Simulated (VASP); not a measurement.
Input of a VASP 6.6.1 run:

The input INCAR:

```
SYSTEM = Sn2P2O
ALGO = Normal
EDIFF = 1E-6
ENCUT = 520
GGA = PE
GGA_COMPAT = .False.
ISIF = 2
ISMEAR = -1
LASPH = .True.
LCHARG = .False.
LREAL = .False.
LWAVE = .False.
NBANDS = 30
NELM = 120
PREC = Accurate
SIGMA = 0.1
```

File KPOINTS:

```
Automatic mesh
0
Gamma
  5 6 3
  0 0.5 0
```

POSCAR

```
Sn2P2O
1.0
   -1.8493550000      1.9192390000      3.0696020000
    3.7922140000      0.0588210000      0.0222820000
    1.9669980000      5.9650170000     -3.1272020000
Sn P O
2 2 1
Direct
    0.9603620000      0.9682990000      0.0099320000
    0.4944510000      0.9832930000      0.4798630000
    0.1886520000      0.3969180000      0.3147820000
    0.6605770000      0.4351700000      0.7504620000
    0.3964090000      0.8563020000      0.8701540000
```

Potentials or basis: VASP PAW PBE potentials, release 64 (Sn_d, P, O).

Run with:

```bash
$ cat potpaw_PBE.64/Sn_d/POTCAR potpaw_PBE.64/P/POTCAR potpaw_PBE.64/O/POTCAR > POTCAR
$ mpirun -np 1 vasp_std > vasp.out
```

Problem. Predict the largest force.

Solution. 2.517 eV/Å.

Problem. Estimate the pressure.

Solution. 7.8 GPa.

Problem. Estimate the band gap on the k mesh.

Solution. Zero (bands 22 and 23 overlap by 0.54 eV).

Stress tensor (GPa, compression positive):
```
 6.26 -1.52 -4.73
-1.52 12.26  0.38
-4.73  0.38  4.99
```

Caveat: the stress differs along the axes, from 5 to 12 GPa; spin-orbit coupling is left out, which moves the levels of the heavy elements; forces of over 1 eV/Å act on the atoms, so gaps and moduli don't describe the material at rest.

Run time: the PBE single point behind this (5 atoms in its input) took 2.1 min on one MPI rank of Intel Xeon Platinum 8259CL (Skylake/Cascade Lake). The host was shared with other jobs, which can slow a run.
